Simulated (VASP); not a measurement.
# MgSi11O23 (a cell with a defect) in VASP: further runs

The runs below take MgSi11O23 (a cell with a defect) through single point, with PBE.

Everything below comes from runs of VASP 6.6.1. Logs are shortened: lines on timing, memory, paths and dates and some standing lists are left out, and cuts for length are marked.

## 1. The cell of the first run

The cell holds a defect, 35 atoms: a = 7.454 Å, b = 7.454 Å, c = 10.042 Å, α = 70.32°, β = 70.32°, γ = 71.37°.

## 2. Single point, PBE

File INCAR:

```
SYSTEM = MgSi11O23
  PREC = Accurate
  ENCUT = 520
  EDIFF = 1E-6
  ISMEAR = -1
  SIGMA = 0.01
  LREAL = Auto
  LASPH = .TRUE.
  NELM = 120
  ALGO = Normal
  ISIF = 2
  LWAVE = .FALSE.
  LCHARG = .TRUE.
  GGA = PE
  LELF = .TRUE.
  LVHAR = .TRUE.
  NBANDS = 115
  NELECT = 185.0
  GGA_COMPAT = .FALSE.
```

File KPOINTS:

```
Automatic mesh
0
Gamma
  1 1 1
  0.25 0.25 0.25
```

File POSCAR:

```
MgSi11O23
1.0
   -2.5104095100      4.3481568300      5.5092742100
    5.0208190300      0.0000000000      5.5092742100
    5.0208190300      8.6963136500      0.0000000000
Si O Mg
11 23 1
Direct
    0.4011451373      0.9175910489      0.0413735944
    0.9110426703      0.4260513004      0.2744477415
   -0.0032679314     -0.0094512044      0.2665680467
    0.5018716753      0.4949835812      0.0068291285
    0.0903619208      0.5539347315      0.4530664994
    0.5885559296      0.0648607526      0.2079102910
    0.4027609875      0.9430621420      0.5446635642
    0.9054480231      0.4333332697      0.7767029796
    0.0038146622      0.0084015901      0.7641232800
    0.1064198295      0.5705952878      0.9364009668
    0.5934556941      0.0868605818      0.7083406993
    0.0738145461      0.4751176903      0.3248390823
    0.5562859141      0.9631042252      0.0994600591
    0.0543814100      0.7962739708      0.3926479128
    0.5551292255      0.2999752295      0.1335217481
    0.1777228108      0.0100317386      0.1181359404
    0.6961141724      0.5278240991      0.3443118566
    0.2901366589      0.4499367707      0.4952708227
    0.8130533478      0.9775482865      0.2193357307
    0.4294299711      0.6832004852      0.0744801873
    0.9470714456      0.1845553044      0.3221818908
    0.4336778097      0.0219062662      0.3661576504
    0.9614393171      0.4980029240      0.0936239000
    0.0709157638      0.4947444109      0.8146786367
    0.5603577245      1.0252846449      0.5801187081
    0.0661957170      0.8100994996      0.8875217296
    0.1772940847      0.0507026238      0.6176009791
    0.6910087130      0.5281276757      0.8697198969
    0.3326523102      0.4763434294      0.9467635725
    0.8187472732      0.9869273851      0.7215925670
    0.4366658582      0.7147008528      0.6097619871
    0.9335426084      0.1948500969      0.8346917613
    0.4377715629      0.0170952767      0.8646508187
    0.9083103598      0.5121840407      0.6043976656
    0.4985329227      0.5129968227      0.5180003222
```

Potentials or basis: VASP PAW PBE potentials, release 64 (Si, O, Mg).

The run is started by

```
cat potpaw_PBE.64/Si/POTCAR potpaw_PBE.64/O/POTCAR potpaw_PBE.64/Mg/POTCAR > POTCAR
mpirun -np 1 vasp_std > vasp.out
```

OUTCAR:

```text
SYSTEM = MgSi11O23
   PREC = Accurate
   ENCUT = 520
   EDIFF = 1E-6
   ISMEAR = -1
   LREAL = Auto
   LASPH = .TRUE.
   NELM = 120
   ISIF = 2
   GGA = PE
   NELECT = 185.0

 ion  position               nearest neighbor table
   1  0.401  0.918  0.041-  16 1.61  20 1.62  13 1.62  33 1.64   4 3.11   3 3.11   6 3.12  11 3.15

   2  0.911  0.426  0.274-  17 1.57  12 1.64  21 1.65  23 1.66   5 3.08   3 3.13  35 3.25
   3  0.997  0.991  0.267-  21 1.61  14 1.62  19 1.63  16 1.64   1 3.11   2 3.13   6 3.13   5 3.15

   4  0.502  0.495  0.007-  15 1.62  28 1.62  20 1.62  29 1.63  10 3.10   1 3.11   8 3.12
   5  0.090  0.554  0.453-  18 1.57  12 1.64  14 1.66  34 1.68   8 3.01   2 3.08   3 3.15  35 3.22

   6  0.589  0.065  0.208-  22 1.62  19 1.62  15 1.63  13 1.63   1 3.12   7 3.12   3 3.13
   7  0.403  0.943  0.545-  31 1.57  27 1.65  22 1.65  25 1.66   9 3.05  11 3.10   6 3.12  35 3.14

   8  0.905  0.433  0.777-  34 1.62  28 1.63  24 1.63  32 1.64   5 3.01   9 3.05  10 3.09   4 3.12

   9  0.004  0.008  0.764-  27 1.61  26 1.63  32 1.63  30 1.64   8 3.05   7 3.05  10 3.12  11 3.13

  10  0.106  0.571  0.936-  23 1.61  29 1.63  24 1.63  26 1.64   8 3.09   4 3.10   9 3.12
  11  0.593  0.087  0.708-  25 1.62  30 1.64  33 1.64   7 3.10  35 3.10   9 3.13   1 3.15
  12  0.074  0.475  0.325-   5 1.64   2 1.64
  13  0.556  0.963  0.099-   1 1.62   6 1.63
  14  0.054  0.796  0.393-   3 1.62   5 1.66
  15  0.555  0.300  0.134-   4 1.62   6 1.63
  16  0.178  0.010  0.118-   1 1.61   3 1.64
  17  0.696  0.528  0.344-   2 1.57  35 1.86
[... 15 lines left out ...]
  33  0.438  0.017  0.865-  11 1.64   1 1.64
  34  0.908  0.512  0.604-   8 1.62   5 1.68
  35  0.499  0.513  0.518-  18 1.86  17 1.86  31 1.88  11 3.10   7 3.14   5 3.22   2 3.25

  LATTYP: Found a base centered monoclinic cell.
 ALAT       =    12.1085520629
 B/A-ratio  =     0.7181959996
 C/A-ratio  =     0.8293013073
 COS(beta)  =    -0.4146506542

  Lattice vectors:

 A1 = (   2.5104095100,  -4.3481568300,  -5.5092742100)
 A2 = (  -5.0208190300,   0.0000000000,  -5.5092742100)
 A3 = (   5.0208190300,   8.6963136500,   0.0000000000)

Analysis of symmetry for initial positions (statically):
=====================================================================
 Subroutine PRICEL returns:
 Original cell was already a primitive cell.

 Routine SETGRP: Setting up the symmetry group for a
 base centered monoclinic supercell.

 Subroutine GETGRP returns: Found  1 space group operations
 (whereof  1 operations were pure point group operations)
 out of a pool of  4 trial point group operations.

The static configuration has the point symmetry C_1 .

Analysis of symmetry for dynamics (positions and initial velocities):
=====================================================================
 Subroutine PRICEL returns:
 Original cell was already a primitive cell.

 Routine SETGRP: Setting up the symmetry group for a
 base centered monoclinic supercell.

 Subroutine GETGRP returns: Found  1 space group operations
 (whereof  1 operations were pure point group operations)
 out of a pool of  4 trial point group operations.

The dynamic configuration has the point symmetry C_1 .

 Subroutine INISYM returns: Found  1 space group operations
 (whereof  1 operations are pure point group operations),
 and found     1 'primitive' translations

----------------------------------------------------------------------------------------

                                     Primitive cell

  volume of cell :     481.0987

  direct lattice vectors                    reciprocal lattice vectors
    -2.510409510  4.348156830  5.509274210    -0.099585346  0.057495626  0.090756056
     5.020819030  0.000000000  5.509274210     0.099585346 -0.057495626  0.090756056
     5.020819030  8.696313650  0.000000000     0.049792673  0.086243439 -0.045378028

  length of vectors
     7.453906764  7.453906764 10.041638055     0.146491126  0.146491126  0.109436770

  position of ions in fractional coordinates (direct lattice)
     0.401145137  0.917591049  0.041373594
     0.911042670  0.426051300  0.274447741
     0.996732069  0.990548796  0.266568047
     0.501871675  0.494983581  0.006829129
     0.090361921  0.553934732  0.453066499
     0.588555930  0.064860753  0.207910291
[... 27 lines left out ...]
     0.908310360  0.512184041  0.604397666
     0.498532923  0.512996823  0.518000322

  ion indices of the primitive-cell ions
   primitive index   ion index
                 1           1
                 2           2
                 3           3
                 4           4
                 5           5
                 6           6
[... 27 lines left out ...]
                34          34
                35          35

----------------------------------------------------------------------------------------

 KPOINTS: Automatic mesh

Automatic generation of k-mesh.
 Grid dimensions read from file:
 generate k-points for:    1    1    1

 Generating k-lattice:

  Cartesian coordinates                     Fractional coordinates (reciprocal lattice)
    -0.099585346  0.057495626  0.090756056     1.000000000  0.000000000  0.000000000
     0.099585346 -0.057495626  0.090756056    -0.000000000  1.000000000  0.000000000
     0.049792673  0.086243439 -0.045378028     0.000000000  0.000000000  1.000000000

  Length of vectors
     0.146491126  0.146491126  0.109436770

  Shift w.r.t. Gamma in fractional coordinates (k-lattice)
     0.250000000  0.250000000  0.250000000

 Subroutine IBZKPT returns following result:
 ===========================================

 Found      1 irreducible k-points:

 Following reciprocal coordinates:
            Coordinates               Weight
  0.250000  0.250000  0.250000      2.000000
   k-points           NKPTS =      1   k-points in BZ     NKDIM =      1   number of bands    NBANDS=    115
   number of dos      NEDOS =    301   number of ions     NIONS =     35
   total plane-waves  NPLWV = 250880
   dimension x,y,z NGX =    56 NGY =   56 NGZ =   80
   dimension x,y,z NGXF=   112 NGYF=  112 NGZF=  160
   ions per type =              11  23   1
   NGX,Y,Z   is equivalent  to a cutoff of  12.49, 12.49, 13.24 a.u.
   NGXF,Y,Z  is equivalent  to a cutoff of  24.98, 24.98, 26.49 a.u.
 SYSTEM =  MgSi11O23
   PREC   = accura    normal or accurate (medium, high low for compatibility)
   ISTART =      0    job   : 0-new  1-cont  2-samecut
   ICHARG =      2    charge: 1-file 2-atom 10-const
   ISPIN  =      1    spin polarized calculation?
   LNONCOLLINEAR =      F non collinear calculations
   LSORBIT =      F    spin-orbit coupling
   LASPH  =      T    aspherical Exc in radial PAW
   ENCUT  =  520.0 eV  38.22 Ry    6.18 a.u.  13.86 13.86 18.67*2*pi/ulx,y,z
   NELM   =    120;   NELMIN=  2; NELMDL= -5     # of ELM steps
   EDIFF  = 0.1E-05   stopping-criterion for ELM
   LREAL  =      T    real-space projection
   EDIFFG = 0.1E-04   stopping-criterion for IOM
   NSW    =      0    number of steps for IOM
   IBRION =     -1    ionic relax: 0-MD 1-quasi-New 2-CG
   NFREE  =      0    steps in history (QN), initial steepest desc. (CG)
   ISIF   =      2    stress and relaxation
   ISYM   =      2    0-nonsym 1-usesym 2-fastsym
   POTIM  = 0.5000    time-step for ionic-motion
   TEBEG  =    0.0;   TEEND  =   0.0 temperature during run
   PSTRESS=    0.0 pullay stress
   NELECT =     185.0000    total number of electrons
   NUPDOWN=      -1.0000    fix difference up-down
   EMIN   =  10.00;   EMAX   =-10.00  energy-range for DOS
   EFERMI =   0.00;   METHOD = LEGACY
   ISMEAR =    -1;   SIGMA  =   0.01  broadening in eV -4-tet -1-fermi 0-gaus
   EFERMI_NEDOS =   21; number of points for ismear=-14 and -15
   IALGO  =     38    algorithm
   IMIX   =      4    mixing-type and parameters
     AMIX     =   0.40;   BMIX     =  1.00
     AMIX_MAG =   1.60;   BMIX_MAG =  1.00
  volume/ion in A,a.u.               =      13.75        92.76
  Fermi-wavevector in a.u.,A,eV,Ry     =   1.190476  2.249674 19.282631  1.417233
  Thomas-Fermi vector in A             =   2.326560
   LORBIT       =      0    0 simple, 1 ext, 2 COOP (PROOUT), +10 PAW based schemes
   GGA     = PE    functional components
   LHFCALC =     F    Hartree Fock is set to
   AEXX    =    0.0000 exact exchange contribution
   IVDW    =     0    specifies the selected vdW correction
   LEPSILON=     F    determine dielectric tensor
   LRPA    =     F    only Hartree local field effects (RPA)
 non-spin polarized calculation
  energy-cutoff  :      520.00
  volume of cell :      481.10
 maximum number of plane-waves:     12934
 NGX is ok and might be reduce to    56

 number of electron     185.0000000 magnetization

 Free energy of the ion-electron system (eV)
  ---------------------------------------------------
  ext. energy  EPLUGINS =         0.00000000
  ---------------------------------------------------
  free energy    TOTEN  =      -264.79479868 eV

  energy without entropy =     -264.78093574  energy(sigma->0) =     -264.78786721

 E-fermi :   2.5532     XC(G=0):  -8.8467

 val. band max:        1.4159368739   @ k =   0.2500   0.2500   0.2500
 cond. band min:       2.5532042397   @ k =   0.2500   0.2500   0.2500
 fundamental gap:      1.1372673658
 Fermi energy:         2.5532042397

 k-point     1 :       0.2500    0.2500    0.2500
  band No.  band energies     occupation
      1     -18.9319      2.00000
      2     -18.6242      2.00000
      3     -18.4197      2.00000
      4     -18.2606      2.00000
      5     -18.2167      2.00000
      6     -18.0606      2.00000
[... 96 lines left out ...]
    103       9.3603      0.00000
    104       9.4814      0.00000
 [bands above 104 left out]

------------------------ aborting loop because EDIFF is reached ----------------------------------------

  FORCE on cell =-STRESS in cart. coord.  units (eV):
  Direction    XX          YY          ZZ          XY          YZ          ZX
  --------------------------------------------------------------------------------------
  -------------------------------------------------------------------------------------
  Total       14.0528254      7.4458331     10.9703335     -0.7963979      3.0661207     -1.7284307
  in kB       46.7993785     24.7964626     36.5339192     -2.6522017     10.2109389     -5.7561011
  external PRESSURE =      36.0432534 kB  Pullay stress =       0.0000000 kB

 VOLUME and BASIS-vectors are now :
 -----------------------------------------------------------------------------
  energy-cutoff  :      520.00
  volume of cell :      481.10
      direct lattice vectors                 reciprocal lattice vectors
    -2.510409510  4.348156830  5.509274210    -0.099585346  0.057495626  0.090756056
     5.020819030  0.000000000  5.509274210     0.099585346 -0.057495626  0.090756056
     5.020819030  8.696313650  0.000000000     0.049792673  0.086243439 -0.045378028

 POSITION                                       TOTAL-FORCE (eV/Angst)
 -----------------------------------------------------------------------------------
      3.80775      2.10404      7.26528        -0.006025     -0.014002      0.000575
      1.22999      6.34804      7.36642        -0.080369     -0.005869      0.017823
      3.80955      6.65211     10.94848        -0.006964     -0.008611      0.002323
      1.25961      2.24160      5.49195         0.009360      0.017239      0.005054
      4.82913      4.33292      3.54961         0.043260     -0.048963     -0.011156
     -0.10798      4.36719      3.59985        -0.014631     -0.012376      0.009787
[... 27 lines left out ...]
      3.32592      9.20551      7.82589        -0.019677     -0.022572      0.013130
      3.92493      6.67239      5.57279        -0.010385     -0.022452     -0.000511
 -----------------------------------------------------------------------------------
    total drift:                               -0.001111     -0.012898      0.008858

  FREE ENERGIE OF THE ION-ELECTRON SYSTEM (eV)
  ---------------------------------------------------
  free  energy   TOTEN  =      -264.7947986828 eV

  energy  without entropy=     -264.7809357392  energy(sigma->0) =     -264.78786721
```

Wall time 3 min (1 thread of Intel Xeon (Emerald Rapids), shared host); peak memory 0.53 GiB.

Results:

```
Free energy   : -264.7948 eV
Largest force : 0.121 eV/Å
```

Forces on the atoms (eV/Å):
```
Si  -0.006 -0.014  0.001
Si  -0.080 -0.006  0.018
Si  -0.007 -0.009  0.002
Si   0.009  0.017  0.005
Si   0.043 -0.049 -0.011
Si  -0.015 -0.012  0.010
Si   0.062 -0.067  0.079
Si   0.020  0.016 -0.003
Si   0.015  0.011 -0.023
Si  -0.023 -0.013  0.016
Si   0.015 -0.018  0.025
O    0.008 -0.006 -0.004
O    0.014  0.004  0.002
O   -0.023  0.011 -0.024
O   -0.017 -0.001 -0.011
O    0.019  0.012 -0.015
O    0.100  0.003 -0.053
O   -0.044  0.091  0.048
O    0.006  0.014  0.009
O   -0.007 -0.016  0.007
O    0.019 -0.015  0.023
O    0.000  0.023 -0.003
O    0.010  0.029 -0.016
O    0.009 -0.003 -0.007
O   -0.011 -0.034 -0.027
O   -0.011 -0.008 -0.008
O   -0.027  0.009  0.010
O   -0.009  0.009 -0.007
O    0.011  0.002 -0.005
O    0.007  0.016  0.019
O   -0.068  0.046 -0.075
O    0.005 -0.010  0.006
O    0.002  0.013  0.002
O   -0.020 -0.023  0.013
Mg  -0.010 -0.022 -0.001
```

Caveat: the k points lie up to 0.92 Å⁻¹ apart, too coarse for converged energies and pressures of a metal; the cell carries a net charge on a neutralising background, which shifts energy and pressure; the cell is charged against a uniform background, so pressure and absolute levels hang on convention; an odd number of electrons without spin polarisation forces a metal; a magnetic or distorted state may lie lower.

## 3. Single point, PBE

File INCAR:

```
PREC = Accurate
ENCUT = 520
EDIFF = 1E-6
ISMEAR = -1
SIGMA = 0.01
LREAL = Auto
LASPH = T
NELM = 120
ALGO = Normal
ISIF = 2
LWAVE = F
LCHARG = T
GGA = PE
LELF = T
LVHAR = T
NBANDS = 115
GGA_COMPAT = F
```

KPOINTS is that of step 2.

File POSCAR:

```
MgSi11O23
1.0
   -2.5104095100      4.3481568300      5.5092742100
    5.0208190300      0.0000000000      5.5092742100
    5.0208190300      8.6963136500      0.0000000000
Si O Mg
11 23 1
Direct
    0.4038707804      0.9040034505      0.0633878281
    0.9066876210      0.4308173128      0.2685000001
    0.0059941586     -0.0014018148      0.2669186668
    0.4987670933      0.5112740853      0.0062990339
    0.0799772082      0.5679995879      0.4492257195
    0.5958788686      0.0775784128      0.2121568878
    0.3960729180      0.9452165796      0.5459122161
    0.9049581332      0.4554455635      0.7642321371
   -0.0011585103      0.0151017006      0.7670857696
    0.1075681513      0.5842190442      0.9331253161
    0.6406953902     -0.1187109878      0.7578502856
    0.0477565846      0.5077015773      0.3198046304
    0.5485779282      0.9513271464      0.1286870478
    0.0783238899      0.8042812300      0.3883119436
    0.5887916686      0.3007396471      0.1008833457
    0.1797067813      0.0169686704      0.1131582160
    0.6825738613      0.5149439232      0.3267496262
    0.2645675578      0.4328185498      0.5046170030
    0.8176683820      0.9843162349      0.2268417134
    0.4249004224      0.6677444093      0.1025244470
    0.9653196175      0.1895586394      0.3230446081
    0.4430965341      0.0690786329      0.3722022263
    0.9705875010      0.4949948357      0.0876153523
    0.0649883203      0.5065419904      0.8134395736
    0.5698225623      0.9578962072      0.6114261501
    0.0628089661      0.8245893310      0.8970740824
    0.1803056916      0.0610343823      0.6292618107
    0.6799299478      0.6066163281      0.8494013974
    0.3401864945      0.5003420848      0.9337855115
    0.8392643998      0.9489598257      0.7235246425
    0.4005931635      0.7216306146      0.5850578417
    0.8970771137      0.2236296513      0.8199986535
    0.4719073417     -0.0301908556      0.8842968669
    0.8870924613      0.5537707669      0.5982868388
    0.4739839654      0.5279995777      0.4875932733
```

Potentials or basis: VASP PAW PBE potentials, release 64 (Si, O, Mg).

The run is started by

```
cat potpaw_PBE.64/Si/POTCAR potpaw_PBE.64/O/POTCAR potpaw_PBE.64/Mg/POTCAR > POTCAR
mpirun -np 1 vasp_std > vasp.out
```

Run time: 3.8 min. Hardware: 1 thread of Intel Xeon 8481C, shared host; peak memory 0.53 GiB.

It converged, with:

```
Free energy            : -268.5070 eV
Pressure               : 0.3 GPa
Largest force          : 0.125 eV/Å
Band gap on the k mesh : 4.00 eV
```

Forces on the atoms (eV/Å):
```
Si  -0.002  0.006  0.020
Si  -0.068  0.000  0.040
Si  -0.007 -0.013 -0.011
Si  -0.040  0.018 -0.004
Si   0.047 -0.058  0.005
Si  -0.014 -0.029  0.021
Si   0.067 -0.036  0.100
Si   0.011  0.044 -0.022
Si   0.049 -0.016 -0.015
Si  -0.038 -0.014  0.014
Si  -0.024  0.001  0.017
O    0.009 -0.008 -0.008
O    0.017 -0.014  0.000
O   -0.017  0.004 -0.019
O   -0.013  0.015 -0.030
O    0.018  0.007 -0.012
O    0.074 -0.008 -0.051
O   -0.046  0.080  0.015
O    0.004  0.025  0.022
O    0.020 -0.014  0.017
O    0.013 -0.009  0.015
O    0.004  0.019 -0.012
O    0.013  0.041 -0.026
O    0.025  0.011  0.003
O   -0.006 -0.055 -0.027
O   -0.008  0.002 -0.007
O   -0.028  0.000  0.019
O    0.006 -0.002  0.005
O    0.014 -0.010 -0.002
O    0.005  0.031  0.017
O   -0.081  0.019 -0.084
O   -0.015 -0.003 -0.009
O    0.011  0.024 -0.014
O   -0.015 -0.051  0.021
Mg   0.015 -0.009  0.003
```

Stress tensor (GPa, compression positive):
```
 1.06  0.47 -1.76
 0.47  0.06  1.68
-1.76  1.68 -0.31
```

Levels at points of the mesh, in eV from the valence-band top:
```
           k point  band 90  band 91  band 92  band 93  band 94  band 95
(0.25, 0.25, 0.25)    -0.39    -0.29     0.00     4.00     5.58     6.01
```

Caveat: the k points lie up to 0.92 Å⁻¹ apart.
